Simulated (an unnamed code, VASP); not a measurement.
## Two plane-wave programs on K

INCAR

```
SYSTEM = K
PREC = Accurate ; ENCUT = 520
EDIFF = 1E-7 ; ISMEAR = -1
SIGMA = 0.1 ; LREAL = .FALSE.
LASPH = .TRUE. ; NELM = 60
ALGO = Normal ; ISIF = 2
LWAVE = .FALSE. ; LCHARG = .FALSE.
GGA = PS ; NBANDS = 16
```

The input KPOINTS:

```
Automatic mesh
0
G
  9 9 5
  0 0 0
```

Contents of POSCAR:

```
K
1.0
    4.8341489769      0.0000000000      0.0000000000
   -2.4170744885      4.1864958197      0.0000000000
    0.0000000000      0.0000000000      7.8941652793
K
2
Direct
    0.3333333333      0.6666666667      0.2500000000
    0.6666666667      0.3333333333      0.7500000000
```

Input for the unnamed code:

```yaml
crystal:
  lattice:
    - [4.8341489769, 0.0, 0.0]
    - [-2.4170744885, 4.1864958197, 0.0]
    - [0.0, 0.0, 7.8941652793]
  atoms:
    - { symbol: K, position: [0.3333333333, 0.6666666667, 0.25] }
    - { symbol: K, position: [0.6666666667, 0.3333333333, 0.75] }
hamiltonian:
  xc: pbesol
  pseudopotentials:
    kind: paw
    paw:
      K: "pseudopotentials/K.paw"
basis:
  ecutwfc: 420
  fft_grid_basis: typed
kpoints:
  mp_grid: { grid: [9, 9, 5], shift: [0, 0, 0] }
magnetization:
  spin_polarized: false
scf:
  occupations: { method: fermi_dirac, width: 0.1 }
  lower_state_search: "off"
output:
  stress: true
```

Alike in both runs: task single point; functional PBEsol; k mesh 9 × 9 × 5; occupations fermi-dirac, width 0.1 eV; no spin polarisation.

```csv
,VASP,unnamed code
version,VASP 6.6.1,unnamed code
potentials or method,"VASP PAW PBE potentials, release 64 (K_sv)","plane waves (420 eV) with PAW, scalar-relativistic"
plane-wave cutoff (eV),520,420
valence electrons in the cell,18,18
```

```tsv
	VASP	unnamed code	unnamed code less VASP
pressure (GPa)	-0.3	-0.3	+0.01
```

VASP's potentials were made for PBE, not for PBEsol, and the unnamed code warns of the same on its side.

Time and hardware:

- unnamed code: 1.7 s of wall time on 2 threads of an Arm Neoverse V1.

Each time is that of a single run on a shared host, so it is rough. A run may also have computed things that aren't shown. The unnamed code was a development build.
